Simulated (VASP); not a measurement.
Input of a VASP 6.6.1 run:

The input POSCAR:

```
In
1.0
    5.4497399269      0.0000000000      0.0000000000
   -2.7248699635      4.7196132207      0.0000000000
    0.0000000000      0.0000000000      3.3711197449
In
3
Direct
    1.0000000000      1.0000000000      0.0000000000
    0.3333333333      0.6666666667      0.5000000000
    0.6666666667      0.3333333333      0.5000000000
```

The input INCAR.step1:

```
PREC = Accurate
ENCUT = 520
ISMEAR = -1
SIGMA = 0.1
LREAL = F
LASPH = T
NELM = 80
NBANDS = 26
GGA = PE
ALGO = Normal
EDIFF = 1E-4
LWAVE = T
LCHARG = F
```

Contents of INCAR.step2:

```
PREC = Accurate
ENCUT = 520
EDIFF = 1E-6
ISMEAR = -1
SIGMA = 0.1
LREAL = F
LASPH = T
NELM = 80
ALGO = Normal
ISIF = 2
LWAVE = F
LCHARG = T
METAGGA = R2SCAN
LMIXTAU = T
LELF = T
LVHAR = T
NBANDS = 26
ISTART = 1
```

The input KPOINTS:

```
regular mesh
0
Gamma
  8 8 11
```

Potentials or basis: VASP PAW PBE potentials, release 64 (In_d).

The run is started by

```console
$ cat potpaw_PBE.64/In_d/POTCAR > POTCAR
$ cp INCAR.step1 INCAR
$ mpirun -np 1 vasp_std > vasp.out
$ cp INCAR.step2 INCAR
$ mpirun -np 1 vasp_std > vasp.out
```

(1) Predict the band gap on the k mesh.

(2) Predict the pressure.

Results:

(1) zero (an odd number of electrons rules out a gap without spin polarisation).

(2) -2.4 GPa.

Caveat: the PAW data sets were made with another functional, which shifts forces and pressure a little; spin-orbit coupling is left out, which moves the levels of the heavy elements.

Timing: the r2SCAN single point behind this (3 atoms in its input) took 17 min of wall time on one MPI rank of virtual AMD Turin. The host was shared with other jobs, which can slow a run.
